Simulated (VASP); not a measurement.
Write the native input for VASP 6.6.1 that does the following.

```yaml
Task: single point
Functional: PBEsol
Potentials_or_basis: VASP PAW PBE potentials, release 64 (Sr_sv, Te)
Cutoff: 520 eV
k_mesh: 10 × 10 × 10
Occupations: gaussian, width 0.05 eV
Spin: no spin polarisation
Dipole_correction: no
Further_INCAR_settings: ALGO = Normal; EDIFF = 1e-07; NBANDS = 15
```

The structure of SrTe lies in POSCAR:

```
SrTe
1.0
    4.0879160000      0.0000000000      0.0000000000
    0.0000000000      4.0879160000      0.0000000000
    0.0000000000      0.0000000000      4.0879160000
Sr Te
1 1
Direct
    0.0063748864     -0.0116318437      0.0175713004
    0.5000000000      0.5000000000      0.5000000000
```

This cell differs from its parent crystal: one atom moved.

One way to write it, as run:

INCAR

```
ALGO = Normal ; EDIFF = 1E-7
ENCUT = 520 ; GGA = PS
ISIF = 2 ; ISMEAR = 0
LASPH = True ; LCHARG = False
LREAL = False ; LWAVE = False
NBANDS = 15 ; NELM = 100
PREC = Accurate ; SIGMA = 0.05
```

KPOINTS

```
k-points
0
Gamma
  10 10 10
```

Potentials or basis: VASP PAW PBE potentials, release 64 (Sr_sv, Te).

Launch:

```sh
$ cat potpaw_PBE.64/Sr_sv/POTCAR potpaw_PBE.64/Te/POTCAR > POTCAR
$ mpirun -np 1 vasp_std > vasp.out
```

Results of the run:

* Pressure: -1.7 GPa
* Largest force: 0.074 eV/Å
* Band gap on the k mesh: 0.40 eV

Caveat: the cell differs from its parent crystal (one atom moved); semilocal functionals underestimate gaps, and a narrow one can read as zero; the PAW data sets were made with another functional, which shifts forces and pressure a little; spin-orbit coupling is left out, which moves the levels of the heavy elements.

Run time: 4 min on 1 thread of AMD EPYC 9R45 96-Core Processor (Zen 5) (shared host), peak memory 0.59 GiB.
